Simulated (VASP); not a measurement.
# MoSe2 in VASP: settings compared

MoSe2 is run at these levels: r2SCAN+D3(BJ), r2SCAN; tasks: single point.

Program: VASP 6.6.1. These are calculated values, not measurements. Logs are shortened: lines on timing, memory, paths and dates and some standing lists are left out, and cuts for length are marked.

## Step 1: The cell of the first run

The cell holds a slab with vacuum, 6 atoms: a = 3.280 Å, b = 3.280 Å, c = 39.453 Å, α = 90.00°, β = 90.00°, γ = 120.00°.

## Step 2: Single point, r2SCAN+D3(BJ)

Contents of POSCAR:

```
MoSe2
1.0
    3.2797057190      0.0000000000      0.0000000000
   -1.6398528600      2.8403084700      0.0000000000
    0.0000000000      0.0000000000     39.4527428690
Se Mo
4 2
Direct
    0.3333333333      0.6666666667      0.3767339008
    0.3333333333      0.6666666667      0.4616312057
    0.6666666667      0.3333333333      0.5383687943
    0.6666666667      0.3333333333      0.6232660992
    0.6666666667      0.3333333333      0.4191875338
    0.3333333333      0.6666666667      0.5808124662
```

Contents of INCAR.step1:

```
SYSTEM = MoSe2
  ALGO = Normal
  DIPOL = 0.5 0.5 0.500
  EDIFF = 1E-5
  ENCUT = 440
  GGA = PE
  GGA_COMPAT = .False.
  IDIPOL = 3
  ISMEAR = 0
  LASPH = .True.
  LCHARG = .False.
  LDIPOL = .True.
  LREAL = .False.
  LWAVE = .True.
  NBANDS = 35
  NELM = 120
  NELMDL = -8
  PREC = Accurate
  SIGMA = 0.02
```

Contents of INCAR.step2:

```
SYSTEM = MoSe2
  ALGO = Normal
  DIPOL = 0.5 0.5 0.500
  EDIFF = 1E-6
  ENCUT = 440
  GGA_COMPAT = .False.
  IDIPOL = 3
  ISIF = 2
  ISMEAR = 0
  ISTART = 1
  IVDW = 12
  LASPH = .True.
  LCHARG = .False.
  LDIPOL = .True.
  LMIXTAU = .True.
  LREAL = .False.
  LWAVE = .False.
  METAGGA = R2SCAN
  NBANDS = 35
  NELM = 120
  PREC = Accurate
  SIGMA = 0.02
  VDW_A1 = 0.49484001
  VDW_A2 = 5.73083694
  VDW_S6 = 1.0
  VDW_S8 = 0.78981345
```

Contents of KPOINTS:

```
k-points
0
Gamma
  12 12 1
  0 0 0
```

Potentials or basis: VASP PAW PBE potentials, release 64 (Se, Mo_sv).

Launch:

```console
> cat potpaw_PBE.64/Se/POTCAR potpaw_PBE.64/Mo_sv/POTCAR > POTCAR
> cp INCAR.step1 INCAR
> mpirun -np 1 vasp_std > vasp.out
> cp INCAR.step2 INCAR
> mpirun -np 1 vasp_std > vasp.out
```

OUTCAR:

```text
SYSTEM = MoSe2
   EDIFF = 1E-6
   ENCUT = 440
   ISIF = 2
   ISMEAR = 0
   ISTART = 1
   IVDW = 12
   LASPH = .True.
   LREAL = .False.
   METAGGA = R2SCAN
   NELM = 120
   PREC = Accurate
 IVDW          = 12

 ion  position               nearest neighbor table
   1  0.333  0.667  0.377-   5 2.53   5 2.53   5 2.53
   2  0.333  0.667  0.462-   5 2.53   5 2.53   5 2.53
   3  0.667  0.333  0.538-   6 2.53   6 2.53   6 2.53
   4  0.667  0.333  0.623-   6 2.53   6 2.53   6 2.53
   5  0.667  0.333  0.419-   2 2.53   2 2.53   2 2.53   1 2.53   1 2.53   1 2.53
   6  0.333  0.667  0.581-   3 2.53   3 2.53   3 2.53   4 2.53   4 2.53   4 2.53

  LATTYP: Found a hexagonal cell.
 ALAT       =     3.2797057190
 C/A-ratio  =    12.0293545364

  Lattice vectors:

 A1 = (   3.2797057190,   0.0000000000,   0.0000000000)
 A2 = (  -1.6398528600,   2.8403084700,   0.0000000000)
 A3 = (   0.0000000000,   0.0000000000,  39.4527428690)

Analysis of symmetry for initial positions (statically):
=====================================================================
 Subroutine PRICEL returns:
 Original cell was already a primitive cell.

 Routine SETGRP: Setting up the symmetry group for a
 hexagonal supercell.

 Subroutine GETGRP returns: Found 12 space group operations
 (whereof 12 operations were pure point group operations)
 out of a pool of 24 trial point group operations.

The static configuration has the point symmetry D_3d.

Analysis of symmetry for dynamics (positions and initial velocities):
=====================================================================
 Subroutine PRICEL returns:
 Original cell was already a primitive cell.

 Routine SETGRP: Setting up the symmetry group for a
 hexagonal supercell.

 Subroutine GETGRP returns: Found 12 space group operations
 (whereof 12 operations were pure point group operations)
 out of a pool of 24 trial point group operations.

The dynamic configuration has the point symmetry D_3d.

 Subroutine INISYM returns: Found 12 space group operations
 (whereof 12 operations are pure point group operations),
 and found     1 'primitive' translations

----------------------------------------------------------------------------------------

                                     Primitive cell

  volume of cell :     367.5171

  direct lattice vectors                    reciprocal lattice vectors
     3.279705719  0.000000000  0.000000000     0.304905405  0.176037218  0.000000000
    -1.639852860  2.840308470  0.000000000     0.000000000  0.352074435  0.000000000
     0.000000000  0.000000000 39.452742869     0.000000000  0.000000000  0.025346780

  length of vectors
     3.279705719  3.279705720 39.452742869     0.352074435  0.352074435  0.025346780

  position of ions in fractional coordinates (direct lattice)
     0.333333333  0.666666667  0.376733901
     0.333333333  0.666666667  0.461631206
     0.666666667  0.333333333  0.538368794
     0.666666667  0.333333333  0.623266099
     0.666666667  0.333333333  0.419187534
     0.333333333  0.666666667  0.580812466

  ion indices of the primitive-cell ions
   primitive index   ion index
                 1           1
                 2           2
                 3           3
                 4           4
                 5           5
                 6           6

----------------------------------------------------------------------------------------

 KPOINTS: k-points

Automatic generation of k-mesh.
 Grid dimensions read from file:
 generate k-points for:   12   12    1

 Generating k-lattice:

  Cartesian coordinates                     Fractional coordinates (reciprocal lattice)
     0.025408784  0.014669768  0.000000000     0.083333333 -0.000000000  0.000000000
     0.000000000  0.029339536  0.000000000     0.000000000  0.083333333  0.000000000
     0.000000000  0.000000000  0.025346780     0.000000000  0.000000000  1.000000000

  Length of vectors
     0.029339536  0.029339536  0.025346780

  Shift w.r.t. Gamma in fractional coordinates (k-lattice)
     0.000000000  0.000000000  0.000000000

 Subroutine IBZKPT returns following result:
 ===========================================

 Found     19 irreducible k-points:

 Following reciprocal coordinates:
            Coordinates               Weight
  0.000000  0.000000  0.000000      1.000000
  0.083333  0.000000  0.000000      6.000000
  0.166667  0.000000  0.000000      6.000000
  0.250000  0.000000  0.000000      6.000000
  0.333333  0.000000  0.000000      6.000000
  0.416667  0.000000  0.000000      6.000000
[... 11 lines left out ...]
  0.333333  0.250000  0.000000     12.000000
  0.333333  0.333333  0.000000      2.000000
   k-points           NKPTS =     19   k-points in BZ     NKDIM =     19   number of bands    NBANDS=     35
   number of dos      NEDOS =    301   number of ions     NIONS =      6
   total plane-waves  NPLWV = 155520
   dimension x,y,z NGX =    24 NGY =   24 NGZ =  270
   dimension x,y,z NGXF=    48 NGYF=   48 NGZF=  540
   ions per type =               4   2
   NGX,Y,Z   is equivalent  to a cutoff of  12.17, 12.17, 11.38 a.u.
   NGXF,Y,Z  is equivalent  to a cutoff of  24.33, 24.33, 22.75 a.u.
 SYSTEM =  MoSe2
   PREC   = accura    normal or accurate (medium, high low for compatibility)
   ISTART =      1    job   : 0-new  1-cont  2-samecut
   ICHARG =      0    charge: 1-file 2-atom 10-const
   ISPIN  =      1    spin polarized calculation?
   LNONCOLLINEAR =      F non collinear calculations
   LSORBIT =      F    spin-orbit coupling
   LASPH  =      T    aspherical Exc in radial PAW
   ENCUT  =  440.0 eV  32.34 Ry    5.69 a.u.   5.61  5.61 67.48*2*pi/ulx,y,z
   NELM   =    120;   NELMIN=  2; NELMDL=  0     # of ELM steps
   EDIFF  = 0.1E-05   stopping-criterion for ELM
   LREAL  =      F    real-space projection
   EDIFFG = 0.1E-04   stopping-criterion for IOM
   NSW    =      0    number of steps for IOM
   IBRION =     -1    ionic relax: 0-MD 1-quasi-New 2-CG
   NFREE  =      0    steps in history (QN), initial steepest desc. (CG)
   ISIF   =      2    stress and relaxation
   ISYM   =      2    0-nonsym 1-usesym 2-fastsym
   POTIM  = 0.5000    time-step for ionic-motion
   TEBEG  =    0.0;   TEEND  =   0.0 temperature during run
   PSTRESS=    0.0 pullay stress
   NELECT =      52.0000    total number of electrons
   NUPDOWN=      -1.0000    fix difference up-down
   EMIN   =  10.00;   EMAX   =-10.00  energy-range for DOS
   EFERMI =   0.00;   METHOD = LEGACY
   ISMEAR =     0;   SIGMA  =   0.02  broadening in eV -4-tet -1-fermi 0-gaus
   EFERMI_NEDOS =   21; number of points for ismear=-14 and -15
   IALGO  =     38    algorithm
   IMIX   =      4    mixing-type and parameters
     AMIX     =   0.40;   BMIX     =  1.00
     AMIX_MAG =   1.60;   BMIX_MAG =  1.00
  volume/ion in A,a.u.               =      61.25       413.35
  Fermi-wavevector in a.u.,A,eV,Ry     =   0.853068  1.612064  9.901289  0.727724
  Thomas-Fermi vector in A             =   1.969453
   LORBIT       =      0    0 simple, 1 ext, 2 COOP (PROOUT), +10 PAW based schemes
   METAGGA = R2SCAN    functional components
   LHFCALC =     F    Hartree Fock is set to
   AEXX    =    0.0000 exact exchange contribution
   IVDW    =    12    specifies the selected vdW correction
   LEPSILON=     F    determine dielectric tensor
   LRPA    =     F    only Hartree local field effects (RPA)
 non-spin polarized calculation
 Gauss-broadening in eV      SIGMA  =   0.02
  energy-cutoff  :      440.00
  volume of cell :      367.52
 maximum number of plane-waves:      7803
 NGX is ok and might be reduce to    24
   NGX = 11   NGY = 11   NGZ =135

 number of electron      52.0000002 magnetization

 dipolmoment           0.000000      0.000000      0.000000 electrons x Angstroem

 Free energy of the ion-electron system (eV)
  ---------------------------------------------------
  ext. energy  EPLUGINS =         0.00000000
  ---------------------------------------------------
  free energy    TOTEN  =      -113.78282898 eV

  energy without entropy =     -113.78282898  energy(sigma->0) =     -113.78282898

 E-fermi :  -1.3854     XC(G=0):  -3.9000

 val. band max:       -1.4948884684   @ k =   0.0000   0.0000   0.0000
 cond. band min:      -0.2436272769   @ k =   0.1667   0.1667   0.0000
 fundamental gap:      1.2512611915
 Fermi energy:        -1.3853963237

 k-point     1 :       0.0000    0.0000    0.0000
  band No.  band energies     occupation
      1     -64.5157      2.00000
      2     -64.5157      2.00000
      3     -37.9562      2.00000
      4     -37.9561      2.00000
      5     -37.7554      2.00000
      6     -37.7554      2.00000
[... 27 lines left out ...]
     34       1.5856      0.00000
     35       3.6400      0.00000

 k-point     2 :       0.0833    0.0000    0.0000
  band No.  band energies     occupation
      1     -64.5138      2.00000
      2     -64.5138      2.00000
      3     -37.9519      2.00000
      4     -37.9518      2.00000
      5     -37.7754      2.00000
      6     -37.7754      2.00000
[... 27 lines left out ...]
     34       1.5103      0.00000
     35       3.7964      0.00000

 k-point     3 :       0.1667    0.0000    0.0000
  band No.  band energies     occupation
      1     -64.5087      2.00000
      2     -64.5087      2.00000
      3     -37.9402      2.00000
      4     -37.9402      2.00000
      5     -37.8299      2.00000
      6     -37.8299      2.00000
[... 27 lines left out ...]
     34       1.8600      0.00000
     35       4.1929      0.00000
[... 533 lines left out ...]
 k-point    18 :       0.3333    0.2500    0.0000
  band No.  band energies     occupation
      1     -64.4849      2.00000
      2     -64.4849      2.00000
      3     -37.9978      2.00000
      4     -37.9978      2.00000
      5     -37.9078      2.00000
      6     -37.9078      2.00000
[... 27 lines left out ...]
     34       3.0052      0.00000
     35       4.9481      0.00000

 k-point    19 :       0.3333    0.3333    0.0000
  band No.  band energies     occupation
      1     -64.4840      2.00000
      2     -64.4840      2.00000
      3     -37.9760      2.00000
      4     -37.9760      2.00000
      5     -37.9418      2.00000
      6     -37.9418      2.00000
[... 27 lines left out ...]
     34       2.9529      0.00000
     35       4.8248      0.00000

------------------------ aborting loop because EDIFF is reached ----------------------------------------

 vacuum level on the upper side and lower side of the slab       (xc-potential included)        -0.003        -0.003

 Edisp (eV)   -1.08444

 E8    (eV) :    -0.3809

  FORCE on cell =-STRESS in cart. coord.  units (eV):
  Direction    XX          YY          ZZ          XY          YZ          ZX
  --------------------------------------------------------------------------------------
  -------------------------------------------------------------------------------------
  Total       0.96952     0.96952    -0.63130    -0.00000     0.00000    -0.00000
  in kB       4.22659     4.22659    -2.75214    -0.00000     0.00000    -0.00000
  external pressure =        1.90 kB  Pullay stress =        0.00 kB

 VOLUME and BASIS-vectors are now :
 -----------------------------------------------------------------------------
  energy-cutoff  :      440.00
  volume of cell :      367.52
      direct lattice vectors                 reciprocal lattice vectors
     3.279705719  0.000000000  0.000000000     0.304905405  0.176037218  0.000000000
    -1.639852860  2.840308470  0.000000000     0.000000000  0.352074435  0.000000000
     0.000000000  0.000000000 39.452742869     0.000000000  0.000000000  0.025346780

 POSITION                                       TOTAL-FORCE (eV/Angst)
 -----------------------------------------------------------------------------------
     -0.00000      1.89354     14.86319        -0.000000     -0.000000      0.150047
     -0.00000      1.89354     18.21262        -0.000000      0.000000     -0.230399
      1.63985      0.94677     21.24013         0.000000      0.000000      0.230399
      1.63985      0.94677     24.58956         0.000000      0.000000     -0.150047
      1.63985      0.94677     16.53810        -0.000000      0.000000     -0.034503
     -0.00000      1.89354     22.91464        -0.000000     -0.000000      0.034503
 -----------------------------------------------------------------------------------
    total drift:                                0.000000      0.000000      0.000000

  FREE ENERGIE OF THE ION-ELECTRON SYSTEM (eV)
  ---------------------------------------------------
  free  energy   TOTEN  =      -114.8672733328 eV

  energy  without entropy=     -114.8672733328  energy(sigma->0) =     -114.86727333

 vacuum level on the upper side and lower side of the slab         3.750         3.750
```

Wall time 37 min (1 thread of Oxide Virtual Turin-like, shared host); peak memory 0.48 GiB.

Results:

```
Free energy                : -114.8673 eV
Largest force              : 0.230 eV/Å
Band gap on the k mesh     : 1.25 eV (least direct gap 1.62 eV)
Dispersion energy per atom : -0.181 eV
```

Forces on the atoms (eV/Å):
```
Se   0.000  0.000  0.150
Se   0.000  0.000 -0.230
Se   0.000  0.000  0.230
Se   0.000  0.000 -0.150
Mo   0.000  0.000 -0.035
Mo   0.000  0.000  0.035
```

Levels at points of the mesh, in eV from the valence-band top:
| k point | band 24 | band 25 | band 26 | band 27 | band 28 | band 29 |
| --- | --- | --- | --- | --- | --- | --- |
| (0.00, 0.00, 0.00) | -1.44 | -0.77 | 0.00 | 2.76 | 2.76 | 2.82 |
| (0.50, 0.00, 0.00) | -1.06 | -1.01 | -0.90 | 1.83 | 1.86 | 2.17 |

Caveat: the PAW data sets were made with another functional, which shifts forces and pressure a little.

## Step 3: Single point, r2SCAN

POSCAR is that of step 2.

Contents of INCAR.step1:

```
  PREC = Accurate
  ENCUT = 440
  ISMEAR = 0
  SIGMA = 0.02
  LREAL = F
  LASPH = T
  NELM = 120
  LDIPOL = T
  IDIPOL = 3
  DIPOL = 0.5 0.5 0.500
  NBANDS = 35
  GGA = PE
  ALGO = Normal
  EDIFF = 1E-5
  LWAVE = T
  LCHARG = F
  GGA_COMPAT = F
  NELMDL = -8
```

Contents of INCAR.step2:

```
  PREC = Accurate
  ENCUT = 440
  EDIFF = 1E-6
  ISMEAR = 0
  SIGMA = 0.02
  LREAL = F
  LASPH = T
  NELM = 120
  ALGO = Normal
  ISIF = 2
  LWAVE = F
  LCHARG = F
  LDIPOL = T
  IDIPOL = 3
  DIPOL = 0.5 0.5 0.500
  METAGGA = R2SCAN
  LMIXTAU = T
  NBANDS = 35
  ISTART = 1
  GGA_COMPAT = F
```

Contents of KPOINTS:

```
regular mesh
0
Gamma
  12 12 1
```

Potentials or basis: VASP PAW PBE potentials, release 64 (Se, Mo_sv).

Launch:

```console
> cat potpaw_PBE.64/Se/POTCAR potpaw_PBE.64/Mo_sv/POTCAR > POTCAR
> cp INCAR.step1 INCAR
> mpirun -np 1 vasp_std > vasp.out
> cp INCAR.step2 INCAR
> mpirun -np 1 vasp_std > vasp.out
```

Run time: 41 min. Hardware: 1 thread of Oxide Virtual Turin-like, shared host; peak memory 0.47 GiB.

The run converged. Its results:

* Free energy: -113.7828 eV
* Largest force: 0.249 eV/Å
* Band gap on the k mesh: 1.25 eV (least direct gap 1.62 eV)

Forces in eV/Å, atoms in the order of the input:
```
Se   0.000  0.000  0.105
Se   0.000  0.000 -0.249
Se   0.000  0.000  0.249
Se   0.000  0.000 -0.105
Mo   0.000  0.000 -0.074
Mo   0.000  0.000  0.074
```

Levels at points of the mesh, in eV from the valence-band top:
```csv
k point,band 22,band 23,band 24,band 25,band 26,band 27,band 28,band 29,band 30,band 31
"(0.00, 0.00, 0.00)",-1.47,-1.44,-1.44,-0.77,0.00,2.76,2.76,2.82,2.82,2.97
"(0.50, 0.00, 0.00)",-2.31,-1.06,-1.06,-1.01,-0.90,1.83,1.86,2.17,2.36,3.32
```

Caveat: the PAW data sets were made with another functional, which shifts forces and pressure a little.
